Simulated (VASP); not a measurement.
# MgF2 (Fm-3m) in VASP: notebook

Runs on MgF2. Level: PBE. Tasks: single point.

Program: VASP 6.6.1. These are calculated values, not measurements. Logs are shortened: lines on timing, memory, paths and dates and some standing lists are left out, and cuts for length are marked.

## (1) The cell of the first run

Symmetry: Fm-3m, No. 225, cubic system. The conventional cell has a = 4.998 Å, b = 4.998 Å, c = 4.998 Å, α = 90.00°, β = 90.00°, γ = 90.00°. Mg (site symmetry m-3m) has 8 F at 2.16 Å within 2.9 Å. F (site symmetry -43m) has 4 Mg at 2.16 Å and 6 F at 2.50 Å within 2.9 Å.

The cell was generated, and may not be a known phase.

## (2) Single point, PBE

INCAR reads:

```
ALGO     = Normal         # electronic algorithm
EDIFF    = 1E-6           # SCF threshold, eV
ENCUT    = 840            # plane-wave cutoff, eV
GGA      = PE             # functional
GGA_COMPAT= False        
ISIF     = 2              # what is computed and relaxed
ISMEAR   = 0              # smearing method
LASPH    = True           # aspherical terms in the spheres
LCHARG   = False          # write CHGCAR
LREAL    = False          # projectors in reciprocal space
LWAVE    = False          # write WAVECAR
NBANDS   = 19             # bands
NELM     = 120            # most SCF steps
PREC     = Accurate       # precision mode
SIGMA    = 0.1            # smearing width, eV
```

KPOINTS reads:

```
k-points
0
Gamma
  6 6 6
```

POSCAR reads:

```
MgF2
1.0
    0.0000000000      2.4992184201      2.4992184201
    2.4992184201      0.0000000000      2.4992184201
    2.4992184201      2.4992184201      0.0000000000
Mg F
1 2
Direct
    0.0000000000      0.0000000000      0.0000000000
    0.2500000000      0.2500000000      0.2500000000
    0.7500000000      0.7500000000      0.7500000000
```

Potentials or basis: VASP PAW PBE potentials, release 64 (Mg_sv, F).

Started as:

```console
> cat potpaw_PBE.64/Mg_sv/POTCAR potpaw_PBE.64/F/POTCAR > POTCAR
> mpirun -np 1 vasp_std > vasp.out
```

OUTCAR:

```text
EDIFF = 1E-6
   ENCUT = 840
   GGA = PE
   ISIF = 2
   ISMEAR = 0
   LASPH = True
   LREAL = False
   NELM = 120
   PREC = Accurate

 ion  position               nearest neighbor table
   1  0.000  0.000  0.000-
   2  0.250  0.250  0.250-
   3  0.750  0.750  0.750-

  LATTYP: Found a face centered cubic cell.
 ALAT       =     4.9984368402

  Lattice vectors:

 A1 = (   0.0000000000,   2.4992184201,   2.4992184201)
 A2 = (   2.4992184201,   0.0000000000,   2.4992184201)
 A3 = (   2.4992184201,   2.4992184201,   0.0000000000)

Analysis of symmetry for initial positions (statically):
=====================================================================
 Subroutine PRICEL returns:
 Original cell was already a primitive cell.

 Routine SETGRP: Setting up the symmetry group for a
 face centered cubic supercell.

 Subroutine GETGRP returns: Found 48 space group operations
 (whereof 48 operations were pure point group operations)
 out of a pool of 48 trial point group operations.

The static configuration has the point symmetry O_h .

Analysis of symmetry for dynamics (positions and initial velocities):
=====================================================================
 Subroutine PRICEL returns:
 Original cell was already a primitive cell.

 Routine SETGRP: Setting up the symmetry group for a
 face centered cubic supercell.

 Subroutine GETGRP returns: Found 48 space group operations
 (whereof 48 operations were pure point group operations)
 out of a pool of 48 trial point group operations.

The dynamic configuration has the point symmetry O_h .

 Subroutine INISYM returns: Found 48 space group operations
 (whereof 48 operations are pure point group operations),
 and found     1 'primitive' translations

----------------------------------------------------------------------------------------

                                     Primitive cell

  volume of cell :      31.2207

  direct lattice vectors                    reciprocal lattice vectors
     0.000000000  2.499218420  2.499218420    -0.200062546  0.200062546  0.200062546
     2.499218420  0.000000000  2.499218420     0.200062546 -0.200062546  0.200062546
     2.499218420  2.499218420  0.000000000     0.200062546  0.200062546 -0.200062546

  length of vectors
     3.534428585  3.534428585  3.534428585     0.346518494  0.346518494  0.346518494

  position of ions in fractional coordinates (direct lattice)
     0.000000000  0.000000000  0.000000000
     0.250000000  0.250000000  0.250000000
     0.750000000  0.750000000  0.750000000

  ion indices of the primitive-cell ions
   primitive index   ion index
                 1           1
                 2           2
                 3           3

----------------------------------------------------------------------------------------

 KPOINTS: k-points

Automatic generation of k-mesh.
 Grid dimensions read from file:
 generate k-points for:    6    6    6

 Generating k-lattice:

  Cartesian coordinates                     Fractional coordinates (reciprocal lattice)
    -0.033343758  0.033343758  0.033343758     0.166666667  0.000000000  0.000000000
     0.033343758 -0.033343758  0.033343758     0.000000000  0.166666667  0.000000000
     0.033343758  0.033343758 -0.033343758     0.000000000  0.000000000  0.166666667

  Length of vectors
     0.057753082  0.057753082  0.057753082

  Shift w.r.t. Gamma in fractional coordinates (k-lattice)
     0.000000000  0.000000000  0.000000000

 Subroutine IBZKPT returns following result:
 ===========================================

 Found     16 irreducible k-points:

 Following reciprocal coordinates:
            Coordinates               Weight
  0.000000  0.000000  0.000000      1.000000
  0.166667  0.000000  0.000000      8.000000
  0.333333  0.000000  0.000000      8.000000
  0.500000  0.000000  0.000000      4.000000
  0.166667  0.166667  0.000000      6.000000
  0.333333  0.166667  0.000000     24.000000
[... 8 lines left out ...]
 -0.333333  0.333333  0.166667     24.000000
 -0.333333  0.500000  0.166667     12.000000
   k-points           NKPTS =     16   k-points in BZ     NKDIM =     16   number of bands    NBANDS=     19
   number of dos      NEDOS =    301   number of ions     NIONS =      3
   total plane-waves  NPLWV =  46656
   dimension x,y,z NGX =    36 NGY =   36 NGZ =   36
   dimension x,y,z NGXF=    72 NGYF=   72 NGZF=   72
   ions per type =               1   2
   NGX,Y,Z   is equivalent  to a cutoff of  16.93, 16.93, 16.93 a.u.
   NGXF,Y,Z  is equivalent  to a cutoff of  33.87, 33.87, 33.87 a.u.
 SYSTEM =  unknown system
   PREC   = accura    normal or accurate (medium, high low for compatibility)
   ISTART =      0    job   : 0-new  1-cont  2-samecut
   ICHARG =      2    charge: 1-file 2-atom 10-const
   ISPIN  =      1    spin polarized calculation?
   LNONCOLLINEAR =      F non collinear calculations
   LSORBIT =      F    spin-orbit coupling
   LASPH  =      T    aspherical Exc in radial PAW
   ENCUT  =  840.0 eV  61.74 Ry    7.86 a.u.   8.35  8.35  8.35*2*pi/ulx,y,z
   NELM   =    120;   NELMIN=  2; NELMDL= -5     # of ELM steps
   EDIFF  = 0.1E-05   stopping-criterion for ELM
   LREAL  =      F    real-space projection
   EDIFFG = 0.1E-04   stopping-criterion for IOM
   NSW    =      0    number of steps for IOM
   IBRION =     -1    ionic relax: 0-MD 1-quasi-New 2-CG
   NFREE  =      0    steps in history (QN), initial steepest desc. (CG)
   ISIF   =      2    stress and relaxation
   ISYM   =      2    0-nonsym 1-usesym 2-fastsym
   POTIM  = 0.5000    time-step for ionic-motion
   TEBEG  =    0.0;   TEEND  =   0.0 temperature during run
   PSTRESS=    0.0 pullay stress
   NELECT =      24.0000    total number of electrons
   NUPDOWN=      -1.0000    fix difference up-down
   EMIN   =  10.00;   EMAX   =-10.00  energy-range for DOS
   EFERMI =   0.00;   METHOD = LEGACY
   ISMEAR =     0;   SIGMA  =   0.10  broadening in eV -4-tet -1-fermi 0-gaus
   EFERMI_NEDOS =   21; number of points for ismear=-14 and -15
   IALGO  =     38    algorithm
   IMIX   =      4    mixing-type and parameters
     AMIX     =   0.40;   BMIX     =  1.00
     AMIX_MAG =   1.60;   BMIX_MAG =  1.00
  volume/ion in A,a.u.               =      10.41        70.23
  Fermi-wavevector in a.u.,A,eV,Ry     =   1.499677  2.833978 30.599921  2.249031
  Thomas-Fermi vector in A             =   2.611276
   LORBIT       =      0    0 simple, 1 ext, 2 COOP (PROOUT), +10 PAW based schemes
   GGA     = PE    functional components
   LHFCALC =     F    Hartree Fock is set to
   AEXX    =    0.0000 exact exchange contribution
   IVDW    =     0    specifies the selected vdW correction
   LEPSILON=     F    determine dielectric tensor
   LRPA    =     F    only Hartree local field effects (RPA)
 non-spin polarized calculation
 Gauss-broadening in eV      SIGMA  =   0.10
  energy-cutoff  :      840.00
  volume of cell :       31.22
 maximum number of plane-waves:      1759
 NGX is ok and might be reduce to    36
   NGX = 17   NGY = 17   NGZ = 17

 number of electron      24.0000002 magnetization

 Free energy of the ion-electron system (eV)
  ---------------------------------------------------
  ext. energy  EPLUGINS =         0.00000000
  ---------------------------------------------------
  free energy    TOTEN  =       -15.28013820 eV

  energy without entropy =      -15.28013820  energy(sigma->0) =      -15.28013820

 E-fermi :   0.1415     XC(G=0): -10.2131

 val. band max:       -0.2740158081   @ k =   0.5000   0.5000   0.0000
 cond. band min:       5.8997995016   @ k =   0.0000   0.0000   0.0000
 fundamental gap:      6.1738153098
 Fermi energy:         0.1415439181

 k-point     1 :       0.0000    0.0000    0.0000
  band No.  band energies     occupation
      1     -72.1622      2.00000
      2     -38.9146      2.00000
      3     -38.9146      2.00000
      4     -38.9146      2.00000
      5     -21.4934      2.00000
      6     -19.7206      2.00000
[... 11 lines left out ...]
     18      18.0632      0.00000
     19      20.9473      0.00000

 k-point     2 :       0.1667    0.0000    0.0000
  band No.  band energies     occupation
      1     -72.1619      2.00000
      2     -38.9187      2.00000
      3     -38.9151      2.00000
      4     -38.9151      2.00000
      5     -21.3605      2.00000
      6     -19.8322      2.00000
[... 11 lines left out ...]
     18      18.0869      0.00000
     19      22.0645      0.00000

 k-point     3 :       0.3333    0.0000    0.0000
  band No.  band energies     occupation
      1     -72.1614      2.00000
      2     -38.9268      2.00000
      3     -38.9161      2.00000
      4     -38.9161      2.00000
      5     -21.0110      2.00000
      6     -20.1363      2.00000
[... 11 lines left out ...]
     18      17.9889      0.00000
     19      21.5960      0.00000

 k-point     4 :       0.5000    0.0000    0.0000
  band No.  band energies     occupation
      1     -72.1612      2.00000
      2     -38.9309      2.00000
      3     -38.9166      2.00000
      4     -38.9166      2.00000
      5     -20.5845      2.00000
      6     -20.5389      2.00000
[... 11 lines left out ...]
     18      17.6013      0.00000
     19      21.4149      0.00000

 k-point     5 :       0.1667    0.1667    0.0000
  band No.  band energies     occupation
      1     -72.1618      2.00000
      2     -38.9189      2.00000
      3     -38.9158      2.00000
      4     -38.9158      2.00000
      5     -21.3229      2.00000
      6     -19.8573      2.00000
[... 11 lines left out ...]
     18      18.7219      0.00000
     19      22.5182      0.00000
[... 158 lines left out ...]
      2     -38.9318      2.00000
      3     -38.9196      2.00000
      4     -38.9196      2.00000
      5     -20.7640      2.00000
      6     -20.2404      2.00000
[... 11 lines left out ...]
     18      18.9660      0.00000
     19      23.7420      0.00000

 k-point    14 :       0.5000    0.3333    0.1667
  band No.  band energies     occupation
      1     -72.1611      2.00000
      2     -38.9272      2.00000
      3     -38.9209      2.00000
      4     -38.9178      2.00000
      5     -20.8222      2.00000
      6     -20.2550      2.00000
[... 11 lines left out ...]
     18      19.2228      0.00000
     19      21.6495      0.00000

 k-point    15 :      -0.3333    0.3333    0.1667
  band No.  band energies     occupation
      1     -72.1610      2.00000
      2     -38.9273      2.00000
      3     -38.9234      2.00000
      4     -38.9185      2.00000
      5     -20.5301      2.00000
      6     -20.5186      2.00000
[... 11 lines left out ...]
     18      18.6922      0.00000
     19      22.6884      0.00000

 k-point    16 :      -0.3333    0.5000    0.1667
  band No.  band energies     occupation
      1     -72.1609      2.00000
      2     -38.9287      2.00000
      3     -38.9226      2.00000
      4     -38.9195      2.00000
      5     -20.6401      2.00000
      6     -20.3787      2.00000
[... 11 lines left out ...]
     18      20.3643      0.00000
     19      21.0487      0.00000

------------------------ aborting loop because EDIFF is reached ----------------------------------------

  FORCE on cell =-STRESS in cart. coord.  units (eV):
  Direction    XX          YY          ZZ          XY          YZ          ZX
  --------------------------------------------------------------------------------------
  -------------------------------------------------------------------------------------
  Total       -0.0023746     -0.0023746     -0.0023746     -0.0000000      0.0000000      0.0000000
  in kB       -0.1218576     -0.1218576     -0.1218576     -0.0000000      0.0000000      0.0000000
  external PRESSURE =      -0.1218576 kB  Pullay stress =       0.0000000 kB

 VOLUME and BASIS-vectors are now :
 -----------------------------------------------------------------------------
  energy-cutoff  :      840.00
  volume of cell :       31.22
      direct lattice vectors                 reciprocal lattice vectors
     0.000000000  2.499218420  2.499218420    -0.200062546  0.200062546  0.200062546
     2.499218420  0.000000000  2.499218420     0.200062546 -0.200062546  0.200062546
     2.499218420  2.499218420  0.000000000     0.200062546  0.200062546 -0.200062546

 POSITION                                       TOTAL-FORCE (eV/Angst)
 -----------------------------------------------------------------------------------
      0.00000      0.00000      0.00000         0.000000      0.000000      0.000000
      1.24961      1.24961      1.24961         0.000000      0.000000     -0.000000
      3.74883      3.74883      3.74883        -0.000000     -0.000000      0.000000
 -----------------------------------------------------------------------------------
    total drift:                                0.000000      0.000000      0.000000

  FREE ENERGIE OF THE ION-ELECTRON SYSTEM (eV)
  ---------------------------------------------------
  free  energy   TOTEN  =       -15.2801382030 eV

  energy  without entropy=      -15.2801382030  energy(sigma->0) =      -15.28013820
```

It took 18 s on 1 thread of AMD EPYC 7R43 (Zen 3), shared host; peak memory 0.16 GiB.

Results:

- Free energy: -15.2801 eV
- Pressure: 0.0 GPa
- Band gap on the k mesh: 6.17 eV (least direct gap 6.81 eV)

## (3) Single point, PBE

This run uses another cell than the first one, of 10.46 Å³/atom.

INCAR reads:

```
  PREC = Accurate
  ENCUT = 840
  EDIFF = 1E-6
  ISMEAR = 0
  SIGMA = 0.15
  LREAL = F
  LASPH = T
  NELM = 120
  ALGO = Normal
  ISIF = 2
  LWAVE = F
  LCHARG = F
  GGA = PE
  NBANDS = 19
  GGA_COMPAT = F
```

KPOINTS reads:

```
regular mesh
0
Gamma
  4 4 4
```

POSCAR reads:

```
MgF2
1.0
    0.0000000000      2.5036343021      2.5036343021
    2.5036343021      0.0000000000      2.5036343021
    2.5036343021      2.5036343021      0.0000000000
Mg F
1 2
Direct
    0.5000000000      0.5000000000      0.5000000000
    0.2500000000      0.2500000000      0.2500000000
    0.7500000000      0.7500000000      0.7500000000
```

Potentials or basis: VASP PAW PBE potentials, release 64 (Mg_sv, F).

Started as:

```console
> cat potpaw_PBE.64/Mg_sv/POTCAR potpaw_PBE.64/F/POTCAR > POTCAR
> mpirun -np 1 vasp_std > vasp.out
```

OUTCAR:

```text
PREC = Accurate
   ENCUT = 840
   EDIFF = 1E-6
   ISMEAR = 0
   LREAL = F
   LASPH = T
   NELM = 120
   ISIF = 2
   GGA = PE

 ion  position               nearest neighbor table
   1  0.500  0.500  0.500-
   2  0.250  0.250  0.250-
   3  0.750  0.750  0.750-

  LATTYP: Found a face centered cubic cell.
 ALAT       =     5.0072686042

  Lattice vectors:

 A1 = (   0.0000000000,   2.5036343021,   2.5036343021)
 A2 = (   2.5036343021,   0.0000000000,   2.5036343021)
 A3 = (   2.5036343021,   2.5036343021,   0.0000000000)

Analysis of symmetry for initial positions (statically):
=====================================================================
 Subroutine PRICEL returns:
 Original cell was already a primitive cell.

 Routine SETGRP: Setting up the symmetry group for a
 face centered cubic supercell.

 Subroutine GETGRP returns: Found 48 space group operations
[... 145 lines left out ...]
  ext. energy  EPLUGINS =         0.00000000
  ---------------------------------------------------
  free energy    TOTEN  =       -15.28005104 eV

  energy without entropy =      -15.28005104  energy(sigma->0) =      -15.28005104

 E-fermi :   0.3665     XC(G=0): -10.1863

 val. band max:       -0.3113776242   @ k =   0.5000   0.5000   0.0000
 cond. band min:       5.8273542040   @ k =   0.0000   0.0000   0.0000
 fundamental gap:      6.1387318282
 Fermi energy:         0.3665424211

 k-point     1 :       0.0000    0.0000    0.0000
  band No.  band energies     occupation
      1     -72.2189      2.00000
      2     -38.9711      2.00000
      3     -38.9711      2.00000
      4     -38.9711      2.00000
      5     -21.5042      2.00000
      6     -19.7522      2.00000
[... 153 lines left out ...]
      6     -20.5342      2.00000
[... 11 lines left out ...]
     18      19.1022      0.00000
     19      22.1731      0.00000

------------------------ aborting loop because EDIFF is reached ----------------------------------------

  FORCE on cell =-STRESS in cart. coord.  units (eV):
  Direction    XX          YY          ZZ          XY          YZ          ZX
  --------------------------------------------------------------------------------------
  -------------------------------------------------------------------------------------
  Total       -0.1111982     -0.1111982     -0.1111982     -0.0000000      0.0000000     -0.0000000
  in kB       -5.6763026     -5.6763026     -5.6763026     -0.0000000      0.0000000     -0.0000000
  external PRESSURE =      -5.6763026 kB  Pullay stress =       0.0000000 kB

 VOLUME and BASIS-vectors are now :
 -----------------------------------------------------------------------------
  energy-cutoff  :      840.00
  volume of cell :       31.39
      direct lattice vectors                 reciprocal lattice vectors
     0.000000000  2.503634302  2.503634302    -0.199709678  0.199709678  0.199709678
     2.503634302  0.000000000  2.503634302     0.199709678 -0.199709678  0.199709678
     2.503634302  2.503634302  0.000000000     0.199709678  0.199709678 -0.199709678

 POSITION                                       TOTAL-FORCE (eV/Angst)
 -----------------------------------------------------------------------------------
      2.50363      2.50363      2.50363        -0.000000     -0.000000      0.000000
      1.25182      1.25182      1.25182         0.000000      0.000000      0.000000
      3.75545      3.75545      3.75545        -0.000000     -0.000000     -0.000000
 -----------------------------------------------------------------------------------
    total drift:                                0.000000      0.000000      0.000000

  FREE ENERGIE OF THE ION-ELECTRON SYSTEM (eV)
  ---------------------------------------------------
  free  energy   TOTEN  =       -15.2800510396 eV

  energy  without entropy=      -15.2800510396  energy(sigma->0) =      -15.28005104
```

OSZICAR:

```text
N       E                     dE             d eps       ncg     rms          rms(c)
DAV:   1     0.264118082560E+03    0.26412E+03   -0.20400E+04   304   0.198E+03
DAV:   2     0.178784736102E+01   -0.26233E+03   -0.25433E+03   322   0.496E+02
DAV:   3    -0.164347361615E+02   -0.18223E+02   -0.18077E+02   605   0.104E+02
DAV:   4    -0.166650925275E+02   -0.23036E+00   -0.23022E+00   337   0.992E+00
DAV:   5    -0.166677340228E+02   -0.26415E-02   -0.26414E-02   354   0.825E-01    0.871E+00
DAV:   6    -0.152912982925E+02    0.13764E+01   -0.39889E+00   328   0.152E+01    0.322E+00
DAV:   7    -0.152785045785E+02    0.12794E-01   -0.90711E-02   382   0.269E+00    0.184E+00
DAV:   8    -0.152792135932E+02   -0.70901E-03   -0.38137E-02   386   0.223E+00    0.228E-01
DAV:   9    -0.152797898551E+02   -0.57626E-03   -0.55970E-03   394   0.638E-01    0.133E-01
DAV:  10    -0.152800401448E+02   -0.25029E-03   -0.87944E-04   346   0.274E-01    0.101E-02
DAV:  11    -0.152800508920E+02   -0.10747E-04   -0.24131E-05   361   0.575E-02    0.675E-03
DAV:  12    -0.152800510396E+02   -0.14764E-06   -0.16212E-06   320   0.140E-02
   1 F= -.15280051E+02 E0= -.15280051E+02  d E =-.534441E-11
```

Wall time 13 s (1 thread of Intel Xeon Platinum 8259CL at 2.50GHz (Skylake/Cascade Lake), shared host); peak memory 0.19 GiB.

Results:

- Free energy: -15.2801 eV
- Pressure: -0.6 GPa
- Band gap on the k mesh: 6.14 eV (least direct gap 6.77 eV)

Caveat: the k points lie up to 0.54 Å⁻¹ apart.
